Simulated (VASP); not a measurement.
Li3Au:

```
Li Au
1.0
     0.00000    3.15100    3.15100
     3.15100    0.00000    3.15100
     3.15100    3.15100    0.00000
Li Au
3 1
Direct
  0.25000 0.25000 0.25000
  0.75000 0.75000 0.75000
  0.50000 0.50000 0.50000
  0.00000 0.00000 0.00000
```

| Quantity | Value |
| --- | --- |
| Program | VASP 6.6.1 |
| Task | relaxation of cell and atoms |
| Functional | PBEsol |
| Potentials or basis | VASP PAW PBE potentials, release 64 (Li_sv, Au) |
| Cutoff | 600 eV |
| k mesh | 12 × 12 × 12 |
| Occupations | gaussian, width 0.1 eV |
| Spin | no spin polarisation |

At the start: pressure -1.5 GPa; volume 15.64 Å³/atom.

Task: How do energy, volume and symmetry change on relaxing?

Result: Over 4 steps the energy falls by 3.4 meV/atom and the volume is 14.96 Å³/atom (-4.4 %); space group Fm-3m (No. 225, to 0.1 Å) before and after.

The path:
```
step  energy change (eV)  largest force (eV/Å)  pressure (GPa)  volume (Å³)
   1              0.0000                0.0000           -1.51        62.57
   2             -0.0097                0.0000           -0.82        61.24
   3             -0.0135                0.0000           -0.09        59.98
   4             -0.0135                0.0000           -0.01        59.82
```

Final structure:
```
CELL_PARAMETERS angstrom
0.00000 3.10414 3.10414
3.10414 0.00000 3.10414
3.10414 3.10414 0.00000
ATOMIC_POSITIONS crystal
Li 0.25000 0.25000 0.25000
Li 0.75000 0.75000 0.75000
Li 0.50000 0.50000 0.50000
Au 0.00000 0.00000 0.00000
```

Caveat: the cutoff is under 1.25 times the usual one of these potentials, so pressure, stress and relaxed cells hold a basis-set (Pulay) error; the PAW data sets were made with another functional, which shifts forces and pressure a little.

Run time: the PBEsol cell relaxation behind this (4 atoms in its input) took 4.6 min of wall time on one MPI rank of AMD EPYC 7R43 (Zen 3). Launch command: `mpirun -np 1 vasp_std > vasp.out`. The host was shared with other jobs, which can slow a run.
